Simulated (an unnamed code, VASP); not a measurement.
**Two plane-wave programs on LiTlSe2**

File POSCAR:

```
LiTlSe2
1.0
    4.1099971272      0.0000000000      0.0000000000
    0.0000000000      4.1099971272      0.0000000000
    0.0000000000      0.0000000000      6.2708670684
Li Se Tl
1 2 1
Direct
    0.0000000000      0.0000000000      0.0000000000
    0.0000000000      0.5000000000      0.2321512576
    0.5000000000      0.0000000000      0.7678487424
    0.5000000000      0.5000000000      0.5000000000
```

Contents of INCAR.step1:

```
SYSTEM = LiTlSe2
PREC = Accurate
ENCUT = 520
EDIFF = 1E-5
ISMEAR = 0
SIGMA = 0.01
LREAL = .False.
LASPH = .True.
NELM = 100
ALGO = Normal
ISIF = 2
LWAVE = .True.
LCHARG = .False.
NBANDS = 22
GGA = PE
```

Contents of INCAR.step2:

```
SYSTEM = LiTlSe2
PREC = Accurate
ENCUT = 520
EDIFF = 1E-7
ISMEAR = 0
SIGMA = 0.01
LREAL = .False.
LASPH = .True.
NELM = 100
ALGO = Normal
ISIF = 2
LWAVE = .False.
LCHARG = .False.
GGA = PE
LHFCALC = .True.
HFSCREEN = 0.2079
PRECFOCK = Normal
NBANDS = 22
ISTART = 1
```

File KPOINTS:

```
regular mesh
0
Gamma
  4 4 4
  0 0 0
```

Input for the unnamed code:

```yaml
crystal:
  lattice:
    - [4.1099971272, 0.0, 0.0]
    - [0.0, 4.1099971272, 0.0]
    - [0.0, 0.0, 6.2708670684]
  atoms:
    - { symbol: Li, position: [0.0, 0.0, 0.0] }
    - { symbol: Se, position: [0.0, 0.5, 0.2321512576] }
    - { symbol: Tl, position: [0.5, 0.5, 0.5] }
    - { symbol: Se, position: [0.5, 0.0, 0.7678487424] }
kpoints:
  mp_grid: { grid: [4, 4, 4] }
  band_path:
    path:
      - [0.0, 0.0, 0.0]
      - [0.0, 0.5, 0.0]
      - [0.5, 0.5, 0.0]
      - [0.0, 0.0, 0.5]
      - [0.0, 0.5, 0.5]
      - [0.5, 0.5, 0.5]
    npoints: 1
hamiltonian:
  xc: hse06
scf:
  occupations: { method: fixed }
  n_extra_bands: 5
output:
  forces: true
  stress: true
  eigenvalues: true
```

Change from the starting cell: epitaxial_xy strain -3.6%.

Alike in both runs: task single point; functional HSE06; k mesh 4 × 4 × 4; no spin polarisation.

|  | VASP | unnamed code |
| --- | --- | --- |
| version | VASP 6.6.1 | unnamed code |
| potentials or method | VASP PAW PBE potentials, release 64 (Li_sv, Se, Tl_d) | plane waves, PAW |
| plane-wave cutoff (eV) | 520 | 420 |
| occupations | gaussian, width 0.01 eV | fixed |
| valence electrons in the cell | 28 | 48 |

```csv
,VASP,unnamed code,unnamed code less VASP
gap on the k mesh at the Fermi level (eV),1.27,1.28,+0.003
rms of the force components (eV/Å),0.055,0.054,-0.0008
```

VASP's potentials hold 28 valence electrons a cell and the unnamed code's 48, so a difference there can come from the potentials and not from the codes. The unnamed code's warnings: stress exchange threshold loose, stress scf threshold loose.

Spin-orbit coupling is off throughout. Noted on VASP's run: the cutoff is under 1.25 times that of the potentials, so the pressure is a little rough.
